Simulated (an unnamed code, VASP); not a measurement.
MnF: VASP beside the unnamed code

```
Mn F
1.0
     2.44349   -2.44651    0.19971
     2.44349    2.44651    0.19971
    -0.45559    0.00000    5.19207
Mn F
2 2
Cartesian
  1.2217 1.2233 0.0999
  0.9939 -1.2233 2.6959
  2.3296 -0.0061 1.4977
  2.1018 0.0061 4.0938
```

Alike in both runs: functional PBE; k mesh 6 × 6 × 4; occupations gaussian, width 0.1 eV; collinear spin.

The unnamed code relaxed the structure, and its values are those at the end. VASP's run is a single point on that final structure, the one shown.

|  | VASP | unnamed code |
| --- | --- | --- |
| version | VASP 6.6.1 | unnamed code |
| potentials or method | VASP PAW PBE potentials, release 64 (Mn_pv, F) | scalar-relativistic, plane waves, PAW |
| plane-wave cutoff (eV) | 520 | 420 |
| valence electrons in the cell | 40 | 44 |

|  | VASP | unnamed code | unnamed code less VASP |
| --- | --- | --- | --- |
| gap on the k mesh at the Fermi level (eV) | none | none | - |
| pressure (GPa) | 0.0 | 0.0 | -0.01 |
| net moment per atom (μB) | 2.17 | 2.17 | +0.001 |
| size of the moment on the site where the two differ most (μB) | 4.19 | 3.88 | -0.313 |

Site moments also hang on the region over which each program counts them. A gap of «none» marks a metal or a gap that the smearing closes. VASP's potentials hold 40 valence electrons a cell and the unnamed code's 44, so a difference there can come from the potentials and not from the codes.

Run times:

|  | VASP | unnamed code |
| --- | --- | --- |
| wall time | not given | 194 s |
| run on | 1 core | 1 thread |
| processor | AMD EPYC 7R13 (Zen 3) | Arm Neoverse V1 |
| launch command | `mpirun -np 1 vasp_std > vasp.out` | `dft run input.yaml --threads 1 --pin off --max-ram 2560MiB --backend cpu --events-out ev --progress --plain --runs-dir out` |

Each run was timed once on a shared host, so it is rough. The unnamed code's time covers its whole relaxation, of 18 steps. The unnamed code was a development build. These times show the scale of the cost.
